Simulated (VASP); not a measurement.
# FeBrF in VASP: settings compared, part 2 of 2

VASP 6.6.1. Earlier steps stand in the parts before.

### Step 3. Single point, HSE06

This run uses another cell than the first one.

The input, POSCAR:

```
FeBrF
1.0
    3.2785532417      0.0000000000      0.0000000000
   -1.6392766209      2.8393103949      0.0000000000
    0.0000000000      0.0000000000     29.2595166400
Fe F Br
1 1 1
Direct
    0.3333333333      0.6666666667      0.3088073818
    0.6666666667      0.3333333333      0.3513093630
    0.6666666667      0.3333333333      0.2626599481
```

The input, INCAR.step1:

```
SYSTEM = FeBrF
PREC     = Accurate       ! precision mode
ENCUT    = 520            ! plane-wave cutoff, eV
EDIFF    = 1E-5           ! SCF threshold, eV
ISMEAR   = 0              ! smearing method
SIGMA    = 0.01           ! smearing width, eV
LREAL    = .FALSE.        ! projectors in reciprocal space
LASPH    = .TRUE.         ! aspherical terms in the spheres
NELM     = 120            ! most SCF steps
ALGO     = Normal         ! electronic algorithm
ISIF     = 2              ! what is computed and relaxed
LWAVE    = .TRUE.         ! write WAVECAR
LCHARG   = .FALSE.        ! write CHGCAR
LDIPOL   = .TRUE.       
IDIPOL   = 3            
DIPOL    = 0.5 0.5 0.308
NBANDS   = 22             ! bands
GGA      = PE             ! functional
GGA_COMPAT= .FALSE.      
NELMDL   = -8
```

The input, INCAR.step2:

```
SYSTEM = FeBrF
PREC     = Accurate       ! precision mode
ENCUT    = 520            ! plane-wave cutoff, eV
EDIFF    = 1E-6           ! SCF threshold, eV
ISMEAR   = 0              ! smearing method
SIGMA    = 0.01           ! smearing width, eV
LREAL    = .FALSE.        ! projectors in reciprocal space
LASPH    = .TRUE.         ! aspherical terms in the spheres
NELM     = 120            ! most SCF steps
ALGO     = Normal         ! electronic algorithm
ISIF     = 2              ! what is computed and relaxed
LWAVE    = .FALSE.        ! write WAVECAR
LCHARG   = .FALSE.        ! write CHGCAR
LDIPOL   = .TRUE.       
IDIPOL   = 3            
DIPOL    = 0.5 0.5 0.308
GGA      = PE             ! functional
LHFCALC  = .TRUE.         ! exact exchange
HFSCREEN = 0.2079         ! screening, 1/A
PRECFOCK = Normal       
NBANDS   = 22             ! bands
ISTART   = 1            
GGA_COMPAT= .FALSE.
```

The input, KPOINTS:

```
regular mesh
0
G
  6 6 1
  0 0 0
```

Potentials or basis: VASP PAW PBE potentials, release 64 (Fe_sv, F, Br).

Launch:

```sh
$ cat potpaw_PBE.64/Fe_sv/POTCAR potpaw_PBE.64/F/POTCAR potpaw_PBE.64/Br/POTCAR > POTCAR
$ cp INCAR.step1 INCAR
$ mpirun -np 1 vasp_std > vasp.out
$ cp INCAR.step2 INCAR
$ mpirun -np 1 vasp_std > vasp.out
```

OUTCAR:

```text
SYSTEM = FeBrF
   PREC = Accurate
   ENCUT = 520
   EDIFF = 1E-6
   ISMEAR = 0
   LREAL = .FALSE.
   LASPH = .TRUE.
   NELM = 120
   ISIF = 2
   GGA = PE
   LHFCALC = .TRUE.
   HFSCREEN = 0.2079
   PRECFOCK = Normal
   ISTART = 1

 ion  position               nearest neighbor table
   1  0.333  0.667  0.309-   3 2.33   3 2.33   3 2.33
   2  0.667  0.333  0.351-
   3  0.667  0.333  0.263-   1 2.33   1 2.33   1 2.33

  LATTYP: Found a hexagonal cell.
 ALAT       =     3.2785532417
 C/A-ratio  =     8.9245208124

  Lattice vectors:

 A1 = (   3.2785532417,   0.0000000000,   0.0000000000)
 A2 = (  -1.6392766209,   2.8393103949,   0.0000000000)
 A3 = (   0.0000000000,   0.0000000000,  29.2595166400)

Analysis of symmetry for initial positions (statically):
=====================================================================
 Subroutine PRICEL returns:
 Original cell was already a primitive cell.

 Routine SETGRP: Setting up the symmetry group for a
 hexagonal supercell.

 Subroutine GETGRP returns: Found  6 space group operations
 (whereof  6 operations were pure point group operations)
 out of a pool of 24 trial point group operations.

The static configuration has the point symmetry C_3v.

Analysis of symmetry for dynamics (positions and initial velocities):
=====================================================================
 Subroutine PRICEL returns:
 Original cell was already a primitive cell.

 Routine SETGRP: Setting up the symmetry group for a
 hexagonal supercell.

 Subroutine GETGRP returns: Found  6 space group operations
 (whereof  6 operations were pure point group operations)
 out of a pool of 24 trial point group operations.

[... 109 lines left out ...]
   GGA     = PE    functional components
   LHFCALC =     T    Hartree Fock is set to
   PRECFOCK=normal    Normal, Fast or Accurate (Low or Medium for compatibility)
   ENCUT4O =  -1.0   cutoff for four orbital integrals eV
   NKREDX  =     1    reduce k-point grid by
   NKREDY  =     1    reduce k-point grid by
   NKREDZ  =     1    reduce k-point grid by
   AEXX    =    0.2500 exact exchange contribution
   HFSCREEN=    0.2079 screening length (either q_TF or 0.3 A-1)
   HFSCREENC=   0.2079 screening length for correlation (either q_TF or 0.3 A-1)
   ENCUTFOCK=  -1.0 apply spherical cutoff to Coloumb kernel
   IVDW    =     0    specifies the selected vdW correction
   LEPSILON=     F    determine dielectric tensor
   LRPA    =     F    only Hartree local field effects (RPA)
 non-spin polarized calculation
 Gauss-broadening in eV      SIGMA  =   0.01
  energy-cutoff  :      520.00
  volume of cell :      272.37
 maximum number of plane-waves:      7416
  NGX = 20; NGY = 20; NGZ =180

 number of electron      30.0000049 magnetization

 dipolmoment           0.000000      0.000000      0.208541 electrons x Angstroem

 Free energy of the ion-electron system (eV)
  ---------------------------------------------------
  ext. energy  EPLUGINS =         0.00000000
  ---------------------------------------------------
  free energy    TOTEN  =       -18.33394126 eV

  energy without entropy =      -18.33394126  energy(sigma->0) =      -18.33394126

 E-fermi :  -5.9161     XC(G=0):  -1.7537

 val. band max:       -5.9620303739   @ k =   0.1667   0.0000   0.0000
 cond. band min:      -2.5647205320   @ k =   0.3333   0.0000   0.0000
 fundamental gap:      3.3973098419
 Fermi energy:        -5.9161139585

 k-point     1 :       0.0000    0.0000    0.0000
  band No.  band energies     occupation
      1     -96.7548      2.00000
      2     -61.6013      2.00000
      3     -61.0396      2.00000
      4     -61.0396      2.00000
      5     -29.1105      2.00000
      6     -23.7449      2.00000
[... 164 lines left out ...]
     21       5.6249      0.00000
     22       5.6756      0.00000

------------------------ aborting loop because EDIFF is reached ----------------------------------------

 vacuum level on the upper side and lower side of the slab       (xc-potential included)         1.991        -1.991

  FORCE on cell =-STRESS in cart. coord.  units (eV):
  Direction    XX          YY          ZZ          XY          YZ          ZX
  --------------------------------------------------------------------------------------
  -------------------------------------------------------------------------------------
  Total        0.6128019      0.6128019      0.8617975     -0.0000000      0.0000000     -0.0000000
  in kB        3.6046941      3.6046941      5.0693650     -0.0000000      0.0000000     -0.0000000
  external PRESSURE =       4.0929177 kB  Pullay stress =       0.0000000 kB

 VOLUME and BASIS-vectors are now :
 -----------------------------------------------------------------------------
  energy-cutoff  :      520.00
  volume of cell :      272.37
      direct lattice vectors                 reciprocal lattice vectors
     3.278553242  0.000000000  0.000000000     0.305012585  0.176099098  0.000000000
    -1.639276621  2.839310395  0.000000000     0.000000000  0.352198196  0.000000000
     0.000000000  0.000000000 29.259516640     0.000000000  0.000000000  0.034176915

 POSITION                                       TOTAL-FORCE (eV/Angst)
 -----------------------------------------------------------------------------------
     -0.00000      1.89287      9.03555        -0.000000      0.000000      1.012696
      1.63928      0.94644     10.27914         0.000000     -0.000000     -0.088087
      1.63928      0.94644      7.68530         0.000000     -0.000000     -0.924610
 -----------------------------------------------------------------------------------
    total drift:                               -0.000001      0.000000      0.003923

  FREE ENERGIE OF THE ION-ELECTRON SYSTEM (eV)
  ---------------------------------------------------
  free  energy   TOTEN  =       -18.3339412625 eV

  energy  without entropy=      -18.3339412625  energy(sigma->0) =      -18.33394126

 vacuum level on the upper side and lower side of the slab         3.865        -0.187
```

It took 64 min on 1 thread of Intel Xeon Platinum 8259CL at 2.50GHz (Skylake/Cascade Lake), shared host; peak memory 0.56 GiB.

Results:

- Free energy: -18.3339 eV
- Largest force: 1.013 eV/Å
- Band gap on the k mesh: 3.40 eV (least direct gap 3.40 eV)

Forces in eV/Å, atoms in the order of the input:
```
Fe   0.000  0.000  1.013
F    0.000  0.000 -0.088
Br   0.000  0.000 -0.925
```

Levels at points of the mesh, in eV from the valence-band top:
| k point | band 13 | band 14 | band 15 | band 16 | band 17 | band 18 |
| --- | --- | --- | --- | --- | --- | --- |
| (0.00, 0.00, 0.00) | -1.00 | -0.05 | -0.05 | 3.86 | 3.86 | 5.21 |
| (0.50, 0.00, 0.00) | -1.39 | -0.31 | -0.03 | 3.67 | 4.03 | 6.99 |

Caveat: the PAW data sets were made with another functional, which shifts forces and pressure a little; the run has no spin polarisation.
